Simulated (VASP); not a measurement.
## SiSO: single point with PBE

The system is SiSO, a slab with vacuum.

```
Si O S
1.0
     2.93448    0.00000    0.00000
    -1.46724    2.54133    0.00000
     0.00000    0.00000   28.74923
Si O S
1 1 1
Direct
  0.33333 0.66667 0.31846
  0.66667 0.33333 0.35375
  0.66667 0.33333 0.26694
```

```yaml
Program: VASP 6.6.1
Task: single point
Functional: PBE
Potentials_or_basis: VASP PAW PBE potentials, release 64 (Si, O_h, S)
Cutoff: 910 eV
k_mesh: 12 × 12 × 1
Occupations: fermi-dirac, width 0.02 eV
Spin: no spin polarisation
```

```yaml
Largest_force: 0.512 eV/Å
Band_gap_on_the_k_mesh: zero (filled and empty bands touch)
```

Forces on the atoms (eV/Å):
```
Si   0.000  0.000  0.120
O    0.000  0.000  0.392
S    0.000  0.000 -0.512
```

Levels at points of the mesh, in eV from the Fermi level:
| k point | band 5 | band 6 | band 7 | band 8 | band 9 | band 10 | band 11 | band 12 |
| --- | --- | --- | --- | --- | --- | --- | --- | --- |
| (0.00, 0.00, 0.00) | -4.87 | -3.72 | -0.13 | 0.00 | 0.00 | 3.93 | 4.71 | 5.13 |
| (0.50, 0.00, 0.00) | -6.29 | -5.97 | -2.24 | -2.20 | 0.54 | 0.99 | 4.77 | 6.59 |

It took 3.4 min on 1 thread of AMD EPYC 7R43 64-Core Processor (Zen 3) (shared host), peak memory 0.61 GiB.
